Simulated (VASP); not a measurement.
# TiSi2 (Fddd) in VASP: a series of runs

TiSi2 is run at these levels: r2SCAN; tasks: single point.

Everything below comes from runs of VASP 6.6.1. Logs are shortened: lines on timing, memory, paths and dates and some standing lists are left out, and cuts for length are marked.

### 1 The cell of the first run

It takes space group Fddd (No. 70, orthorhombic). Conventional cell: a = 4.811 Å, b = 8.290 Å, c = 8.582 Å, α = 90.00°, β = 90.00°, γ = 90.00°. Within 3.4 Å of Ti (site symmetry 222) lie 10 Si at 2.56 to 2.80 Å and 4 Ti at 3.22 Å. Si (site symmetry 2) has 9 Si at 2.54 to 3.22 Å and 5 Ti at 2.56 to 2.80 Å within 3.3 Å.

### 2 Single point, r2SCAN

The input, POSCAR:

```
TiSi2
1.0
    0.0000000000      4.1447854209      4.2911297696
    2.4053369975      0.0000000000      4.2911297696
    2.4053369975      4.1447854209      0.0000000000
Ti Si
2 4
Direct
    0.7500000000      0.7500000000      0.7500000000
    0.5000000000      0.5000000000      0.5000000000
    0.4125656100      0.0874343900      0.4125656100
    0.0874343900      0.4125656100      0.0874343900
    0.1625656100      0.8374343900      0.1625656100
    0.8374343900      0.1625656100      0.8374343900
```

The input, INCAR.step1:

```
SYSTEM = TiSi2
PREC = Accurate ; ENCUT = 520
ISMEAR = -1 ; SIGMA = 0.05
LREAL = .False. ; LASPH = .True.
NELM = 80 ; NBANDS = 29
GGA = PE ; ALGO = Normal
EDIFF = 1E-4 ; LWAVE = .True.
LCHARG = .False.
```

The input, INCAR.step2:

```
SYSTEM = TiSi2
PREC = Accurate ; ENCUT = 520
EDIFF = 1E-6 ; ISMEAR = -1
SIGMA = 0.05 ; LREAL = .False.
LASPH = .True. ; NELM = 80
ALGO = Normal ; ISIF = 2
LWAVE = .False. ; LCHARG = .False.
METAGGA = R2SCAN ; LMIXTAU = .True.
NBANDS = 29 ; ISTART = 1
```

The input, KPOINTS:

```
regular mesh
0
Gamma
  7 7 7
  0 0 0
```

Potentials or basis: VASP PAW PBE potentials, release 64 (Ti_sv, Si).

Started as:

```console
$ cat potpaw_PBE.64/Ti_sv/POTCAR potpaw_PBE.64/Si/POTCAR > POTCAR
$ cp INCAR.step1 INCAR
$ mpirun -np 1 vasp_std > vasp.out
$ cp INCAR.step2 INCAR
$ mpirun -np 1 vasp_std > vasp.out
```

OUTCAR:

```text
SYSTEM = TiSi2
   PREC = Accurate
   ENCUT = 520
   EDIFF = 1E-6
   ISMEAR = -1
   LREAL = .False.
   LASPH = .True.
   NELM = 80
   ISIF = 2
   METAGGA = R2SCAN
   ISTART = 1

 ion  position               nearest neighbor table
   1  0.750  0.750  0.750-   6 2.56   5 2.56   6 2.56   5 2.56   3 2.76   3 2.76   4 2.76   4 2.76
                             3 2.80   4 2.80
   2  0.500  0.500  0.500-   4 2.56   3 2.56   4 2.56   3 2.56   5 2.76   5 2.76   6 2.76   6 2.76
                             5 2.80   6 2.80
   3  0.413  0.087  0.413-   6 2.54   6 2.54   2 2.56   2 2.56   4 2.70   1 2.76   1 2.76   1 2.80
                             4 2.81   4 2.81
   4  0.087  0.413  0.087-   5 2.54   5 2.54   2 2.56   2 2.56   3 2.70   1 2.76   1 2.76   1 2.80
                             3 2.81   3 2.81
   5  0.163  0.837  0.163-   4 2.54   4 2.54   1 2.56   1 2.56   6 2.70   2 2.76   2 2.76   2 2.80
                             6 2.81   6 2.81
   6  0.837  0.163  0.837-   3 2.54   3 2.54   1 2.56   1 2.56   5 2.70   2 2.76   2 2.76   2 2.80
                             5 2.81   5 2.81

  LATTYP: Found a face centered orthorhombic cell.
 ALAT       =     4.8106739950
 B/A-ratio  =     1.7231620456
 C/A-ratio  =     1.7840035613

  Lattice vectors:

 A1 = (   0.0000000000,   4.1447854209,   4.2911297696)
 A2 = (   2.4053369975,   0.0000000000,   4.2911297696)
 A3 = (   2.4053369975,   4.1447854209,   0.0000000000)

Analysis of symmetry for initial positions (statically):
=====================================================================
 Subroutine PRICEL returns:
 Original cell was already a primitive cell.

 Routine SETGRP: Setting up the symmetry group for a
 face centered orthorhombic supercell.

 Subroutine GETGRP returns: Found  8 space group operations
 (whereof  4 operations were pure point group operations)
 out of a pool of  8 trial point group operations.

The static configuration has the point symmetry D_2 .
 The point group associated with its full space group is D_2h.

Analysis of symmetry for dynamics (positions and initial velocities):
=====================================================================
 Subroutine PRICEL returns:
 Original cell was already a primitive cell.

 Routine SETGRP: Setting up the symmetry group for a
 face centered orthorhombic supercell.

 Subroutine GETGRP returns: Found  8 space group operations
 (whereof  4 operations were pure point group operations)
 out of a pool of  8 trial point group operations.

The dynamic configuration has the point symmetry D_2 .
 The point group associated with its full space group is D_2h.

 Subroutine INISYM returns: Found  8 space group operations
 (whereof  4 operations are pure point group operations),
 and found     1 'primitive' translations

----------------------------------------------------------------------------------------

                                     Primitive cell

  volume of cell :      85.5617

  direct lattice vectors                    reciprocal lattice vectors
     0.000000000  4.144785421  4.291129770    -0.207871080  0.120633507  0.116519431
     2.405336998  0.000000000  4.291129770     0.207871080 -0.120633507  0.116519431
     2.405336998  4.144785421  0.000000000     0.207871080  0.120633507 -0.116519431

  length of vectors
     5.965990352  4.919292710  4.792169890     0.267094752  0.267094752  0.267094752

  position of ions in fractional coordinates (direct lattice)
     0.750000000  0.750000000  0.750000000
     0.500000000  0.500000000  0.500000000
     0.412565610  0.087434390  0.412565610
     0.087434390  0.412565610  0.087434390
     0.162565610  0.837434390  0.162565610
     0.837434390  0.162565610  0.837434390

  ion indices of the primitive-cell ions
   primitive index   ion index
                 1           1
                 2           2
                 3           3
                 4           4
                 5           5
                 6           6

----------------------------------------------------------------------------------------

 KPOINTS: regular mesh

Automatic generation of k-mesh.
 Grid dimensions read from file:
 generate k-points for:    7    7    7

 Generating k-lattice:

  Cartesian coordinates                     Fractional coordinates (reciprocal lattice)
    -0.029695869  0.017233358  0.016645633     0.142857143  0.000000000  0.000000000
     0.029695869 -0.017233358  0.016645633     0.000000000  0.142857143  0.000000000
     0.029695869  0.017233358 -0.016645633     0.000000000  0.000000000  0.142857143

  Length of vectors
     0.038156393  0.038156393  0.038156393

  Shift w.r.t. Gamma in fractional coordinates (k-lattice)
     0.000000000  0.000000000  0.000000000

 Subroutine IBZKPT returns following result:
 ===========================================

 Found     64 irreducible k-points:

 Following reciprocal coordinates:
            Coordinates               Weight
  0.000000  0.000000  0.000000      1.000000
  0.142857  0.000000  0.000000      8.000000
  0.285714  0.000000 -0.000000      8.000000
  0.428571  0.000000  0.000000      8.000000
  0.142857  0.142857  0.000000      2.000000
  0.285714  0.142857 -0.000000      8.000000
[... 16 lines left out ...]
  0.000000  0.142857  0.142857      2.000000
  0.285714  0.142857  0.142857      4.000000
 [... further k-points ...]
   k-points           NKPTS =     64   k-points in BZ     NKDIM =     64   number of bands    NBANDS=     29
   number of dos      NEDOS =    301   number of ions     NIONS =      6
   total plane-waves  NPLWV =  69120
   dimension x,y,z NGX =    48 NGY =   40 NGZ =   36
   dimension x,y,z NGXF=    96 NGYF=   80 NGZF=   72
   ions per type =               2   4
   NGX,Y,Z   is equivalent  to a cutoff of  13.38, 13.52, 12.49 a.u.
   NGXF,Y,Z  is equivalent  to a cutoff of  26.75, 27.04, 24.98 a.u.
 SYSTEM =  TiSi2
   PREC   = accura    normal or accurate (medium, high low for compatibility)
   ISTART =      1    job   : 0-new  1-cont  2-samecut
   ICHARG =      0    charge: 1-file 2-atom 10-const
   ISPIN  =      1    spin polarized calculation?
   LNONCOLLINEAR =      F non collinear calculations
   LSORBIT =      F    spin-orbit coupling
   LASPH  =      T    aspherical Exc in radial PAW
   ENCUT  =  520.0 eV  38.22 Ry    6.18 a.u.  11.09  9.15  8.91*2*pi/ulx,y,z
   NELM   =     80;   NELMIN=  2; NELMDL=  0     # of ELM steps
   EDIFF  = 0.1E-05   stopping-criterion for ELM
   LREAL  =      F    real-space projection
   EDIFFG = 0.1E-04   stopping-criterion for IOM
   NSW    =      0    number of steps for IOM
   IBRION =     -1    ionic relax: 0-MD 1-quasi-New 2-CG
   NFREE  =      0    steps in history (QN), initial steepest desc. (CG)
   ISIF   =      2    stress and relaxation
   ISYM   =      2    0-nonsym 1-usesym 2-fastsym
   POTIM  = 0.5000    time-step for ionic-motion
   TEBEG  =    0.0;   TEEND  =   0.0 temperature during run
   PSTRESS=    0.0 pullay stress
   NELECT =      40.0000    total number of electrons
   NUPDOWN=      -1.0000    fix difference up-down
   EMIN   =  10.00;   EMAX   =-10.00  energy-range for DOS
   EFERMI =   0.00;   METHOD = LEGACY
   ISMEAR =    -1;   SIGMA  =   0.05  broadening in eV -4-tet -1-fermi 0-gaus
   EFERMI_NEDOS =   21; number of points for ismear=-14 and -15
   IALGO  =     38    algorithm
   IMIX   =      4    mixing-type and parameters
     AMIX     =   0.40;   BMIX     =  1.00
     AMIX_MAG =   1.60;   BMIX_MAG =  1.00
  volume/ion in A,a.u.               =      14.26        96.23
  Fermi-wavevector in a.u.,A,eV,Ry     =   1.270579  2.401046 21.964845  1.614371
  Thomas-Fermi vector in A             =   2.403559
   LORBIT       =      0    0 simple, 1 ext, 2 COOP (PROOUT), +10 PAW based schemes
   METAGGA = R2SCAN    functional components
   LHFCALC =     F    Hartree Fock is set to
   AEXX    =    0.0000 exact exchange contribution
   IVDW    =     0    specifies the selected vdW correction
   LEPSILON=     F    determine dielectric tensor
   LRPA    =     F    only Hartree local field effects (RPA)
 non-spin polarized calculation
  energy-cutoff  :      520.00
  volume of cell :       85.56
 maximum number of plane-waves:      2315
 NGX is ok and might be reduce to    48

 number of electron      39.9999998 magnetization

 Free energy of the ion-electron system (eV)
  ---------------------------------------------------
  ext. energy  EPLUGINS =         0.00000000
  ---------------------------------------------------
  free energy    TOTEN  =       -64.09661508 eV

  energy without entropy =      -64.07746970  energy(sigma->0) =      -64.08704239

 E-fermi :   9.9915     XC(G=0): -12.4733

 val. band max:        9.9914623680   @ k =  -0.1429   0.1429   0.1429
 cond. band min:       9.9948574621   @ k =  -0.4286   0.1429   0.0000
 fundamental gap:      0.0033950941
 Fermi energy:         9.9914816253

 k-point     1 :       0.0000    0.0000    0.0000
  band No.  band energies     occupation
      1     -48.7134      2.00000
      2     -48.6857      2.00000
      3     -24.0419      2.00000
      4     -24.0385      2.00000
      5     -23.9521      2.00000
      6     -23.9379      2.00000
[... 21 lines left out ...]
     28      13.8578      0.00000
     29      13.8979      0.00000

 k-point     2 :       0.1429    0.0000    0.0000
  band No.  band energies     occupation
      1     -48.7124      2.00000
      2     -48.6867      2.00000
      3     -24.0427      2.00000
      4     -24.0361      2.00000
      5     -23.9583      2.00000
      6     -23.9380      2.00000
[... 21 lines left out ...]
     28      13.9926      0.00000
     29      14.1164      0.00000

 k-point     3 :       0.2857    0.0000   -0.0000
  band No.  band energies     occupation
      1     -48.7096      2.00000
      2     -48.6893      2.00000
      3     -24.0470      2.00000
      4     -24.0271      2.00000
      5     -23.9740      2.00000
      6     -23.9367      2.00000
[... 21 lines left out ...]
     28      14.2365      0.00000
     29      14.5639      0.00000

 k-point     4 :       0.4286    0.0000    0.0000
  band No.  band energies     occupation
      1     -48.7068      2.00000
      2     -48.6921      2.00000
      3     -24.0505      2.00000
      4     -24.0161      2.00000
      5     -23.9911      2.00000
      6     -23.9320      2.00000
[... 21 lines left out ...]
     28      14.3792      0.00000
     29      14.8458      0.00000

 k-point     5 :       0.1429    0.1429    0.0000
  band No.  band energies     occupation
      1     -48.7120      2.00000
      2     -48.6870      2.00000
      3     -24.0366      2.00000
      4     -24.0363      2.00000
      5     -23.9631      2.00000
      6     -23.9355      2.00000
[... 21 lines left out ...]
     28      14.1263      0.00000
     29      14.3389      0.00000
[... 510 lines left out ...]
     28      14.1477      0.00000
     29      14.6331      0.00000

 k-point    22 :      -0.1429    0.0000    0.1429
  band No.  band energies     occupation
      1     -48.7107      2.00000
      2     -48.6883      2.00000
      3     -24.0405      2.00000
      4     -24.0401      2.00000
      5     -23.9626      2.00000
      6     -23.9413      2.00000
[... 21 lines left out ...]
     28      14.0813      0.00000
     29      14.4454      0.00000

 k-point    23 :       0.0000    0.1429    0.1429
  band No.  band energies     occupation
      1     -48.7119      2.00000
      2     -48.6871      2.00000
      3     -24.0460      2.00000
      4     -24.0425      2.00000
      5     -23.9519      2.00000
      6     -23.9430      2.00000
[... 21 lines left out ...]
     28      14.2371      0.00000
     29      14.8192      0.00000

 k-point    24 :       0.2857    0.1429    0.1429
  band No.  band energies     occupation
      1     -48.7108      2.00000
      2     -48.6883      2.00000
      3     -24.0451      2.00000
      4     -24.0217      2.00000
      5     -23.9750      2.00000
      6     -23.9327      2.00000
[... 21 lines left out ...]
     28      14.1249      0.00000
     29      14.3092      0.00000

 [... further k-points ...]

------------------------ aborting loop because EDIFF is reached ----------------------------------------

  FORCE on cell =-STRESS in cart. coord.  units (eV):
  Direction    XX          YY          ZZ          XY          YZ          ZX
  --------------------------------------------------------------------------------------
  -------------------------------------------------------------------------------------
  Total       -1.2940379     -1.6333694     -1.5301686      0.0000000      0.0000000      0.0000000
  in kB      -24.2313693    -30.5854843    -28.6530090      0.0000000      0.0000000      0.0000000
  external PRESSURE =     -27.8232875 kB  Pullay stress =       0.0000000 kB

 VOLUME and BASIS-vectors are now :
 -----------------------------------------------------------------------------
  energy-cutoff  :      520.00
  volume of cell :       85.56
      direct lattice vectors                 reciprocal lattice vectors
     0.000000000  4.144785421  4.291129770    -0.207871080  0.120633507  0.116519431
     2.405336998  0.000000000  4.291129770     0.207871080 -0.120633507  0.116519431
     2.405336998  4.144785421  0.000000000     0.207871080  0.120633507 -0.116519431

 POSITION                                       TOTAL-FORCE (eV/Angst)
 -----------------------------------------------------------------------------------
      3.60801      6.21718      6.43669        -0.000000     -0.000000     -0.000000
      2.40534      4.14479      4.29113         0.000000      0.000000      0.000000
      1.20267      3.41999      2.14556         0.000000     -0.034910      0.000000
      1.20267      0.72479      2.14556         0.000000      0.034910      0.000000
      2.40534      1.34760      4.29113         0.000000     -0.034910      0.000000
      2.40534      6.94197      4.29113         0.000000      0.034910      0.000000
 -----------------------------------------------------------------------------------
    total drift:                               -0.000000     -0.000000     -0.000000

  FREE ENERGIE OF THE ION-ELECTRON SYSTEM (eV)
  ---------------------------------------------------
  free  energy   TOTEN  =       -64.0966150774 eV

  energy  without entropy=      -64.0774696984  energy(sigma->0) =      -64.08704239
```

Wall time 23 min (1 thread of AMD EPYC 7R13, shared host); peak memory 0.36 GiB.

What came out:

```yaml
Free_energy: -64.0966 eV
Pressure: -2.8 GPa
Largest_force: 0.035 eV/Å
Band_gap_on_the_k_mesh: zero (bands 20 and 21 overlap by 1.92 eV)
```

Forces in eV/Å, atoms in the order of the input:
```
Ti   0.000  0.000  0.000
Ti   0.000  0.000  0.000
Si   0.000 -0.035  0.000
Si   0.000  0.035  0.000
Si   0.000 -0.035  0.000
Si   0.000  0.035  0.000
```

Stress tensor (GPa, compression positive):
```
-2.42  0.00  0.00
 0.00 -3.06  0.00
 0.00  0.00 -2.87
```

Caveat: the PAW data sets were made with another functional, which shifts forces and pressure a little.

(Part 1 of 2 ends here.)
